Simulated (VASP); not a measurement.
A run of VASP 6.6.1 is set up as follows.

Contents of INCAR:

```
PREC = Accurate ; ENCUT = 400
EDIFF = 1E-6 ; ISMEAR = 0
SIGMA = 0.03 ; LREAL = F
LASPH = T ; NELM = 120
ALGO = Normal ; ISIF = 2
LWAVE = F ; LCHARG = F
LDIPOL = T ; IDIPOL = 3
DIPOL = 0.5 0.5 0.284 ; NBANDS = 20
GGA_COMPAT = F ; NELMDL = -8
```

Contents of KPOINTS:

```
Automatic mesh
0
Gamma
  12 12 1
```

Contents of POSCAR:

```
Te2Mo
1.0
    3.4669256052      0.0000000000      0.0000000000
   -1.7334628026      3.0024456471      0.0000000000
    0.0000000000      0.0000000000     31.0400000020
Te Mo
2 1
Direct
    0.6666666667      0.3333333333      0.2260076361
    0.6666666667      0.3333333333      0.3416470030
    0.3333333333      0.6666666667      0.2838273196
```

Potentials or basis: VASP PAW LDA potentials, release 64 (Te, Mo_sv).

Command:

```sh
$ cat potpaw_LDA.64/Te/POTCAR potpaw_LDA.64/Mo_sv/POTCAR > POTCAR
$ mpirun -np 1 vasp_std > vasp.out
```

Q: What does it give for the band gap on the k mesh?

A: 1.24 eV.

Q: What does it give for the largest force?

A: 0.059 eV/Å.

Forces on the atoms (eV/Å):
```
Te   0.000  0.000 -0.059
Te   0.000  0.000  0.059
Mo   0.000  0.000  0.000
```

Caveat: spin-orbit coupling is left out, which moves the levels of the heavy elements.

Time and hardware: the LDA single point behind this (3 atoms in its input) took 2 min of wall time on one MPI rank of Intel Xeon 8481C. The host was shared with other jobs.
